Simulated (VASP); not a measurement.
A run of VASP 6.6.1 is set up as follows.

File INCAR:

```
PREC = Accurate ; ENCUT = 500
EDIFF = 1E-6 ; ISMEAR = 0
SIGMA = 0.1 ; LREAL = F
LASPH = T ; NELM = 120
ALGO = Normal ; ISIF = 2
LWAVE = F ; LCHARG = T
GGA = PE ; LELF = T
LVHAR = T ; NBANDS = 12
GGA_COMPAT = F
```

KPOINTS

```
Automatic mesh
0
Gamma
  27 27 27
```

Contents of POSCAR:

```
V
1.0
    2.1182668109      1.2229819135      0.8656732664
   -2.1182668109      1.2229819135      0.8656732664
    0.0000000000     -2.4459638270      0.8656732664
V
1
Direct
    0.0000000000      0.0000000000      0.0000000000
```

Potentials or basis: VASP PAW PBE potentials, release 64 (V_sv).

Run with:

```console
$ cat potpaw_PBE.64/V_sv/POTCAR > POTCAR
$ mpirun -np 1 vasp_std > vasp.out
```

What does it give for the pressure?

0.1 GPa.

What does it give for the band gap on the k mesh?

Zero (an odd number of electrons rules out a gap without spin polarisation).

Time and hardware: the PBE single point behind this took 5 min (wall time) on one MPI rank of virtual AMD Turin. The host was shared with other jobs.
